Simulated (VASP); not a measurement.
# Cu (Cmcm) in VASP: a series of runs, part 2 of 2

VASP 6.6.1. The steps go on from the part before.

### 3 Single point, PBE

Contents of INCAR:

```
SYSTEM = Cu
ALGO = Fast ; EDIFF = 1E-7
ENCUT = 520 ; GGA = PE
ISIF = 2 ; ISMEAR = 0
LASPH = .True. ; LCHARG = .True.
LELF = .True. ; LREAL = .False.
LVHAR = .True. ; LWAVE = .False.
NBANDS = 18 ; NELM = 60
PREC = Accurate ; SIGMA = 0.15
```

Contents of KPOINTS:

```
k-points
0
Gamma
  18 18 18
  0 0 0
```

Contents of POSCAR:

```
Cu
1.0
    1.2386412945     -4.0308860292      0.0000000000
    1.2386412945      4.0308860292      0.0000000000
    0.0000000000      0.0000000000      2.5142119659
Cu
2
Direct
    0.1340351705      0.8659648295      0.2500000000
    0.8659648295      0.1340351705      0.7500000000
```

Potentials or basis: VASP PAW PBE potentials, release 64 (Cu).

Command:

```sh
$ cat potpaw_PBE.64/Cu/POTCAR > POTCAR
$ mpirun -np 1 vasp_std > vasp.out
```

It took 14 min on 1 thread of Intel Xeon 8259CL, shared host; peak memory 0.44 GiB.

It converged, with:

| Property | Result |
| --- | --- |
| Free energy | -7.1800 eV |
| Pressure | 0.7 GPa |
| Largest force | 0.005 eV/Å |
| Band gap on the k mesh | zero (bands 11 and 12 overlap by 5.56 eV) |

Forces on the atoms (eV/Å):
```
Cu   0.000  0.005  0.000
Cu   0.000 -0.005  0.000
```

Stress tensor (GPa, compression positive):
```
0.59 0.00 0.00
0.00 0.56 0.00
0.00 0.00 0.89
```

Levels at points of the mesh, in eV from the Fermi level:
```csv
k point,band 9,band 10,band 11,band 12,band 13,band 14
"(0.00, 0.00, 0.00)",-1.78,-1.65,-1.41,0.08,4.60,14.36
"(0.50, 0.00, 0.00)",-2.04,-1.61,-0.46,1.19,2.49,6.62
"(0.50, 0.50, 0.00)",-2.19,-1.86,-1.56,-1.49,13.30,14.94
"(0.00, 0.00, 0.50)",-1.66,-1.66,-0.03,-0.03,7.99,7.99
"(0.50, 0.00, 0.50)",-1.25,-1.25,3.65,3.65,7.26,7.26
"(0.50, 0.50, 0.50)",-1.51,-1.51,-0.81,-0.81,3.50,3.50
```

### 4 Single point, PBE

Contents of INCAR:

```
SYSTEM = Cu
PREC = Accurate ; ENCUT = 520
EDIFF = 1E-6 ; ISMEAR = 0
SIGMA = 0.15 ; LREAL = .False.
LASPH = .True. ; NELM = 60
ALGO = Fast ; ISIF = 2
LWAVE = .False. ; LCHARG = .False.
GGA = PE ; NBANDS = 18
```

Contents of KPOINTS:

```
regular mesh
0
Gamma
  20 20 20
  0 0 0
```

POSCAR is that of step 3.

Potentials or basis: VASP PAW PBE potentials, release 64 (Cu).

Command:

```sh
$ cat potpaw_PBE.64/Cu/POTCAR > POTCAR
$ mpirun -np 1 vasp_std > vasp.out
```

OUTCAR:

```text
SYSTEM = Cu
   PREC = Accurate
   ENCUT = 520
   EDIFF = 1E-6
   ISMEAR = 0
   LREAL = .False.
   LASPH = .True.
   NELM = 60
   ISIF = 2
   GGA = PE

 ion  position               nearest neighbor table
   1  0.134  0.866  0.250-   2 2.50   2 2.50   2 2.57   2 2.57   2 2.57   2 2.57
   2  0.866  0.134  0.750-   1 2.50   1 2.50   1 2.57   1 2.57   1 2.57   1 2.57

  LATTYP: Found a base centered orthorhombic cell.
 ALAT       =     2.4772825890
 B/A-ratio  =     3.2542803531
 C/A-ratio  =     1.0149072121

  Lattice vectors:

[... 695 lines left out ...]

  FORCE on cell =-STRESS in cart. coord.  units (eV):
  Direction    XX          YY          ZZ          XY          YZ          ZX
  --------------------------------------------------------------------------------------
  -------------------------------------------------------------------------------------
  Total        0.2085282      0.1981937      0.2643470      0.0000000     -0.0000000      0.0000000
  in kB       13.3075282     12.6480169     16.8696883      0.0000000     -0.0000000      0.0000000
  external PRESSURE =      14.2750778 kB  Pullay stress =       0.0000000 kB

 VOLUME and BASIS-vectors are now :
 -----------------------------------------------------------------------------
  energy-cutoff  :      520.00
  volume of cell :       25.11
      direct lattice vectors                 reciprocal lattice vectors
     1.238641295 -4.030886029  0.000000000     0.403668118 -0.124042207  0.000000000
     1.238641295  4.030886029  0.000000000     0.403668118  0.124042207  0.000000000
     0.000000000  0.000000000  2.514211966     0.000000000  0.000000000  0.397738939

 POSITION                                       TOTAL-FORCE (eV/Angst)
 -----------------------------------------------------------------------------------
      1.23864      2.95033      0.62855         0.000000      0.003284      0.000000
      1.23864     -2.95033      1.88566         0.000000     -0.003284     -0.000000
 -----------------------------------------------------------------------------------
    total drift:                               -0.000000     -0.000000      0.000000

  FREE ENERGIE OF THE ION-ELECTRON SYSTEM (eV)
  ---------------------------------------------------
  free  energy   TOTEN  =        -7.1799905023 eV

  energy  without entropy=       -7.1731357894  energy(sigma->0) =       -7.17656315
```

OSZICAR:

```text
N       E                     dE             d eps       ncg     rms          rms(c)
DAV:   1     0.123180809468E+03    0.12318E+03   -0.10487E+04 46892   0.214E+03
DAV:   2    -0.271626355019E+01   -0.12590E+03   -0.11940E+03 44058   0.285E+02
DAV:   3    -0.881187599817E+01   -0.60956E+01   -0.58646E+01 50064   0.858E+01
DAV:   4    -0.887717179375E+01   -0.65296E-01   -0.65250E-01 51920   0.945E+00
DAV:   5    -0.887806865671E+01   -0.89686E-03   -0.89683E-03 54212   0.955E-01    0.106E+01
RMM:   6    -0.790700503399E+01    0.97106E+00   -0.10543E+01 51086   0.573E+01    0.634E+00
RMM:   7    -0.719638368571E+01    0.71062E+00   -0.19527E+00 50628   0.259E+01    0.129E+00
RMM:   8    -0.718093319571E+01    0.15450E-01   -0.48187E-02 53097   0.217E+00    0.235E-01
RMM:   9    -0.717982929197E+01    0.11039E-02   -0.10136E-02 54667   0.174E+00    0.470E-02
RMM:  10    -0.717997557467E+01   -0.14628E-03   -0.21125E-03 55317   0.553E-01    0.620E-02
RMM:  11    -0.717997484345E+01    0.73122E-06   -0.53544E-04 57240   0.269E-01    0.244E-02
RMM:  12    -0.717998485099E+01   -0.10008E-04   -0.17436E-04 56784   0.195E-01    0.547E-03
RMM:  13    -0.717998955351E+01   -0.47025E-05   -0.71497E-05 57942   0.825E-02    0.104E-02
RMM:  14    -0.717999057049E+01   -0.10170E-05   -0.18369E-05 47905   0.374E-02    0.806E-03
RMM:  15    -0.717999050231E+01    0.68175E-07   -0.12151E-06 29571   0.129E-02
   1 F= -.71799905E+01 E0= -.71765631E+01  d E =-.685471E-02
```

It took 18 min on 1 thread of Intel Xeon 8259CL, shared host; peak memory 0.54 GiB.

Results:

```
Free energy            : -7.1800 eV
Pressure               : 1.4 GPa
Largest force          : 0.003 eV/Å
Band gap on the k mesh : zero (bands 11 and 12 overlap by 5.54 eV)
```

Forces in eV/Å, atoms in the order of the input:
```
Cu   0.000  0.003  0.000
Cu   0.000 -0.003  0.000
```

### 5 Summary

```csv
k mesh,smearing,further INCAR settings,gap on the mesh (eV),pressure (GPa)
18 × 18 × 16,gaussian 0.1 eV,ALGO = Fast; EDIFF = 1e-06; NBANDS = 18,none,1.4
18 × 18 × 18,gaussian 0.15 eV,ALGO = Fast; EDIFF = 1e-07; NBANDS = 18,none,0.7
20 × 20 × 20,gaussian 0.15 eV,ALGO = Fast; EDIFF = 1e-06; NBANDS = 18,none,1.4
```

Alike in all rows: task single point; level PBE; potentials or basis VASP PAW PBE potentials, release 64 (Cu); no spin polarisation; cell a = 4.217, b = 4.217, c = 2.514 Å, angles 90.0, 90.0, 145.8°, 2 atoms; cutoff (eV) 520.

Absolute energies hang on the potentials; compare differences alone.
